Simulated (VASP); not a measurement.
# Si (P2_1) in VASP: single point with PBE

Aim: the single point of Si with PBE.

All numbers are computed with VASP 6.6.1; they aren't measurements. Logs are shortened: lines on timing, memory, paths and dates and some standing lists are left out, and cuts for length are marked.

## (1) The cell of the first run

Symmetry: P2_1, No. 4, monoclinic system. The conventional cell has a = 3.547 Å, b = 6.245 Å, c = 4.946 Å, α = 90.00°, β = 110.98°, γ = 90.00°. Si (site symmetry 1) has 6 Si at 2.45 to 2.82 Å within 3.2 Å. Within 3.2 Å of Si (site symmetry 1) lie 6 Si at 2.45 to 2.82 Å. Si (site symmetry 1) has 6 Si at 2.45 to 2.54 Å within 3.2 Å.

## (2) Single point, PBE

The input, INCAR:

```
SYSTEM = Si
PREC = Accurate
ENCUT = 500
EDIFF = 1E-6
ISMEAR = 0
SIGMA = 0.1
LREAL = .False.
LASPH = .True.
NELM = 120
ALGO = Normal
ISIF = 2
LWAVE = .False.
LCHARG = .False.
GGA = PE
NBANDS = 21
GGA_COMPAT = .False.
```

The input, KPOINTS:

```
Automatic mesh
0
Gamma
  6 4 4
  0 0 0
```

The input, POSCAR:

```
Si
1.0
    3.5465056268      0.0000000000      0.0000000000
    0.0000000000      6.2453193961      0.0000000000
   -1.7707134223      0.0000000000      4.6183693187
Si
6
Direct
    0.6095247635      0.3290332417      0.6944567185
    0.0969352817      0.8293145308      0.6945695642
    0.9030647183      0.3293145308      0.3054304358
    0.3904752365      0.8290332417      0.3055432815
    0.2552665756      0.5082040178      0.9998962223
    0.7447334244      0.0082040178      0.0001037777
```

Potentials or basis: VASP PAW PBE potentials, release 64 (Si).

Command:

```console
$ cat potpaw_PBE.64/Si/POTCAR > POTCAR
$ mpirun -np 1 vasp_std > vasp.out
```

OUTCAR:

```text
SYSTEM = Si
   PREC = Accurate
   ENCUT = 500
   EDIFF = 1E-6
   ISMEAR = 0
   LREAL = .False.
   LASPH = .True.
   NELM = 120
   ISIF = 2
   GGA = PE

 ion  position               nearest neighbor table
   1  0.610  0.329  0.694-   6 2.45   3 2.49   5 2.51   5 2.54   3 2.56   3 2.82
   2  0.097  0.829  0.695-   5 2.45   4 2.49   6 2.51   6 2.54   4 2.56   4 2.82
   3  0.903  0.329  0.305-   6 2.45   1 2.49   5 2.51   5 2.54   1 2.56   1 2.82
   4  0.390  0.829  0.306-   5 2.45   2 2.49   6 2.51   6 2.54   2 2.56   2 2.82
   5  0.255  0.508  1.000-   2 2.45   4 2.45   1 2.51   3 2.51   3 2.54   1 2.54
   6  0.745  0.008  0.000-   3 2.45   1 2.45   4 2.51   2 2.51   2 2.54   4 2.54

  LATTYP: Found a simple monoclinic cell.
 ALAT       =     3.5465056268
 B/A-ratio  =     1.7609782849
 C/A-ratio  =     1.3946647913
 COS(beta)  =    -0.3579956825

  Lattice vectors:

 A1 = (   3.5465056268,   0.0000000000,   0.0000000000)
 A2 = (   0.0000000000,   6.2453193961,   0.0000000000)
 A3 = (  -1.7707134223,   0.0000000000,   4.6183693187)

Analysis of symmetry for initial positions (statically):
=====================================================================
 Subroutine PRICEL returns:
 Original cell was already a primitive cell.

 Routine SETGRP: Setting up the symmetry group for a
 simple monoclinic supercell.

 Subroutine GETGRP returns: Found  2 space group operations
 (whereof  1 operations were pure point group operations)
 out of a pool of  4 trial point group operations.

The static configuration has the point symmetry C_1 .
 The point group associated with its full space group is C_2 .

Analysis of symmetry for dynamics (positions and initial velocities):
=====================================================================
 Subroutine PRICEL returns:
 Original cell was already a primitive cell.

 Routine SETGRP: Setting up the symmetry group for a
 simple monoclinic supercell.

 Subroutine GETGRP returns: Found  2 space group operations
 (whereof  1 operations were pure point group operations)
 out of a pool of  4 trial point group operations.

The dynamic configuration has the point symmetry C_1 .
 The point group associated with its full space group is C_2 .

 Subroutine INISYM returns: Found  2 space group operations
 (whereof  1 operations are pure point group operations),
 and found     1 'primitive' translations

----------------------------------------------------------------------------------------

                                     Primitive cell

  volume of cell :     102.2925

  direct lattice vectors                    reciprocal lattice vectors
     3.546505627  0.000000000  0.000000000     0.281967690  0.000000000  0.108108282
     0.000000000  6.245319396  0.000000000     0.000000000  0.160119913  0.000000000
    -1.770713422  0.000000000  4.618369319     0.000000000  0.000000000  0.216526642

  length of vectors
     3.546505627  6.245319396  4.946186530     0.301982084  0.160119913  0.216526642

  position of ions in fractional coordinates (direct lattice)
     0.609524763  0.329033242  0.694456718
     0.096935282  0.829314531  0.694569564
     0.903064718  0.329314531  0.305430436
     0.390475237  0.829033242  0.305543282
     0.255266576  0.508204018  0.999896222
     0.744733424  0.008204018  0.000103778

  ion indices of the primitive-cell ions
   primitive index   ion index
                 1           1
                 2           2
                 3           3
                 4           4
                 5           5
                 6           6

----------------------------------------------------------------------------------------

 KPOINTS: Automatic mesh

Automatic generation of k-mesh.
 Grid dimensions read from file:
 generate k-points for:    6    4    4

 Generating k-lattice:

  Cartesian coordinates                     Fractional coordinates (reciprocal lattice)
     0.046994615  0.000000000  0.018018047     0.166666667  0.000000000 -0.000000000
     0.000000000  0.040029978  0.000000000     0.000000000  0.250000000  0.000000000
     0.000000000  0.000000000  0.054131660     0.000000000  0.000000000  0.250000000

  Length of vectors
     0.050330347  0.040029978  0.054131660

  Shift w.r.t. Gamma in fractional coordinates (k-lattice)
     0.000000000  0.000000000  0.000000000

 Subroutine IBZKPT returns following result:
 ===========================================

 Found     42 irreducible k-points:

 Following reciprocal coordinates:
            Coordinates               Weight
  0.000000  0.000000  0.000000      1.000000
  0.166667  0.000000  0.000000      2.000000
  0.333333  0.000000  0.000000      2.000000
  0.500000  0.000000  0.000000      1.000000
  0.000000  0.250000  0.000000      2.000000
  0.166667  0.250000  0.000000      4.000000
[... 16 lines left out ...]
 -0.333333  0.250000  0.250000      4.000000
 -0.166667  0.250000  0.250000      4.000000
 [... further k-points ...]
   k-points           NKPTS =     42   k-points in BZ     NKDIM =     42   number of bands    NBANDS=     21
   number of dos      NEDOS =    301   number of ions     NIONS =      6
   total plane-waves  NPLWV =  48384
   dimension x,y,z NGX =    28 NGY =   48 NGZ =   36
   dimension x,y,z NGXF=    56 NGYF=   96 NGZF=   72
   ions per type =               6
   NGX,Y,Z   is equivalent  to a cutoff of  13.13, 12.78, 12.10 a.u.
   NGXF,Y,Z  is equivalent  to a cutoff of  26.25, 25.55, 24.20 a.u.
 SYSTEM =  Si
   PREC   = accura    normal or accurate (medium, high low for compatibility)
   ISTART =      0    job   : 0-new  1-cont  2-samecut
   ICHARG =      2    charge: 1-file 2-atom 10-const
   ISPIN  =      1    spin polarized calculation?
   LNONCOLLINEAR =      F non collinear calculations
   LSORBIT =      F    spin-orbit coupling
   LASPH  =      T    aspherical Exc in radial PAW
   ENCUT  =  500.0 eV  36.75 Ry    6.06 a.u.   6.47 11.39  9.02*2*pi/ulx,y,z
   NELM   =    120;   NELMIN=  2; NELMDL= -5     # of ELM steps
   EDIFF  = 0.1E-05   stopping-criterion for ELM
   LREAL  =      F    real-space projection
   EDIFFG = 0.1E-04   stopping-criterion for IOM
   NSW    =      0    number of steps for IOM
   IBRION =     -1    ionic relax: 0-MD 1-quasi-New 2-CG
   NFREE  =      0    steps in history (QN), initial steepest desc. (CG)
   ISIF   =      2    stress and relaxation
   ISYM   =      2    0-nonsym 1-usesym 2-fastsym
   POTIM  = 0.5000    time-step for ionic-motion
   TEBEG  =    0.0;   TEEND  =   0.0 temperature during run
   PSTRESS=    0.0 pullay stress
   NELECT =      24.0000    total number of electrons
   NUPDOWN=      -1.0000    fix difference up-down
   EMIN   =  10.00;   EMAX   =-10.00  energy-range for DOS
   EFERMI =   0.00;   METHOD = LEGACY
   ISMEAR =     0;   SIGMA  =   0.10  broadening in eV -4-tet -1-fermi 0-gaus
   EFERMI_NEDOS =   21; number of points for ismear=-14 and -15
   IALGO  =     38    algorithm
   IMIX   =      4    mixing-type and parameters
     AMIX     =   0.40;   BMIX     =  1.00
     AMIX_MAG =   1.60;   BMIX_MAG =  1.00
  volume/ion in A,a.u.               =      17.05       115.05
  Fermi-wavevector in a.u.,A,eV,Ry     =   1.009711  1.908078 13.871372  1.019517
  Thomas-Fermi vector in A             =   2.142656
   LORBIT       =      0    0 simple, 1 ext, 2 COOP (PROOUT), +10 PAW based schemes
   GGA     = PE    functional components
   LHFCALC =     F    Hartree Fock is set to
   AEXX    =    0.0000 exact exchange contribution
   IVDW    =     0    specifies the selected vdW correction
   LEPSILON=     F    determine dielectric tensor
   LRPA    =     F    only Hartree local field effects (RPA)
 non-spin polarized calculation
 Gauss-broadening in eV      SIGMA  =   0.10
  energy-cutoff  :      500.00
  volume of cell :      102.29
 maximum number of plane-waves:      2632
 NGX is ok and might be reduce to    28

 number of electron      24.0000000 magnetization

 Free energy of the ion-electron system (eV)
  ---------------------------------------------------
  ext. energy  EPLUGINS =         0.00000000
  ---------------------------------------------------
  free energy    TOTEN  =       -30.21968557 eV

  energy without entropy =      -30.21151089  energy(sigma->0) =      -30.21559823

 E-fermi :   7.9199     XC(G=0): -10.3383

 val. band max:        7.8980401328   @ k =   0.0000   0.2500   0.0000
 cond. band min:       7.9455288675   @ k =   0.5000   0.5000   0.0000
 fundamental gap:      0.0474887347
 Fermi energy:         7.9199269387

 k-point     1 :       0.0000    0.0000    0.0000
  band No.  band energies     occupation
      1      -5.3269      2.00000
      2      -2.7064      2.00000
      3      -0.6789      2.00000
      4       1.3028      2.00000
      5       1.4311      2.00000
      6       3.6258      2.00000
[... 13 lines left out ...]
     20      11.6666      0.00000
     21      11.9459      0.00000

 k-point     2 :       0.1667    0.0000    0.0000
  band No.  band energies     occupation
      1      -4.9782      2.00000
      2      -2.3583      2.00000
      3      -0.4740      2.00000
      4       0.6376      2.00000
      5       2.7282      2.00000
      6       2.9559      2.00000
[... 13 lines left out ...]
     20      13.3195      0.00000
     21      14.2340      0.00000

 k-point     3 :       0.3333    0.0000    0.0000
  band No.  band energies     occupation
      1      -3.9498      2.00000
      2      -1.4118      2.00000
      3      -0.4198      2.00000
      4       0.5589      2.00000
      5       1.5554      2.00000
      6       2.9751      2.00000
[... 13 lines left out ...]
     20      14.4926      0.00000
     21      14.7888      0.00000
[... 457 lines left out ...]
 k-point    23 :      -0.3333    0.2500    0.2500
  band No.  band energies     occupation
      1      -3.8676      2.00000
      2      -2.3154      2.00000
      3       0.3913      2.00000
      4       1.5037      2.00000
      5       1.8832      2.00000
      6       2.6778      2.00000
[... 13 lines left out ...]
     20      13.6541      0.00000
     21      14.4140      0.00000

 k-point    24 :      -0.1667    0.2500    0.2500
  band No.  band energies     occupation
      1      -4.6316      2.00000
      2      -3.0219      2.00000
      3      -0.1110      2.00000
      4       0.5921      2.00000
      5       1.6218      2.00000
      6       3.8878      2.00000
[... 13 lines left out ...]
     20      13.4734      0.00000
     21      13.5651      0.00000

 [... further k-points ...]

------------------------ aborting loop because EDIFF is reached ----------------------------------------

  FORCE on cell =-STRESS in cart. coord.  units (eV):
  Direction    XX          YY          ZZ          XY          YZ          ZX
  --------------------------------------------------------------------------------------
  -------------------------------------------------------------------------------------
  Total       -0.0147580     -0.1212131     -0.0502069      0.0000000      0.0000000      0.0415765
  in kB       -0.2311500     -1.8985244     -0.7863759      0.0000000      0.0000000      0.6512002
  external PRESSURE =      -0.9720168 kB  Pullay stress =       0.0000000 kB

 VOLUME and BASIS-vectors are now :
 -----------------------------------------------------------------------------
  energy-cutoff  :      500.00
  volume of cell :      102.29
      direct lattice vectors                 reciprocal lattice vectors
     3.546505627  0.000000000  0.000000000     0.281967690  0.000000000  0.108108282
     0.000000000  6.245319396  0.000000000     0.000000000  0.160119913  0.000000000
    -1.770713422  0.000000000  4.618369319     0.000000000  0.000000000  0.216526642

 POSITION                                       TOTAL-FORCE (eV/Angst)
 -----------------------------------------------------------------------------------
      0.93200      2.05492      3.20726        -0.009242      0.009544      0.002811
     -0.88610      5.17933      3.20778        -0.002853      0.007040      0.004498
      2.66189      2.05667      1.41059         0.002853      0.007040     -0.004498
      0.84379      5.17758      1.41111         0.009242      0.009544     -0.002811
     -0.86523      3.17390      4.61789        -0.006230     -0.016584      0.001799
      2.64102      0.05124      0.00048         0.006230     -0.016584     -0.001799
 -----------------------------------------------------------------------------------
    total drift:                                0.000000     -0.000052     -0.000000

  FREE ENERGIE OF THE ION-ELECTRON SYSTEM (eV)
  ---------------------------------------------------
  free  energy   TOTEN  =       -30.2196855735 eV

  energy  without entropy=      -30.2115108879  energy(sigma->0) =      -30.21559823
```

Wall time 49 s (1 thread of Intel Xeon 8481C, shared host); peak memory 0.23 GiB.

What came out:

* Free energy: -30.2197 eV
* Pressure: -0.1 GPa
* Largest force: 0.018 eV/Å
* Band gap on the k mesh: zero (bands 12 and 13 overlap by 3.21 eV)

Forces in eV/Å, atoms in the order of the input:
```
Si  -0.009  0.010  0.003
Si  -0.003  0.007  0.004
Si   0.003  0.007 -0.004
Si   0.009  0.010 -0.003
Si  -0.006 -0.017  0.002
Si   0.006 -0.017 -0.002
```

Stress tensor (GPa, compression positive):
```
-0.02  0.00  0.07
 0.00 -0.19  0.00
 0.07  0.00 -0.08
```

The gap in the log of VASP goes by the Fermi energy; the results here count the filled bands.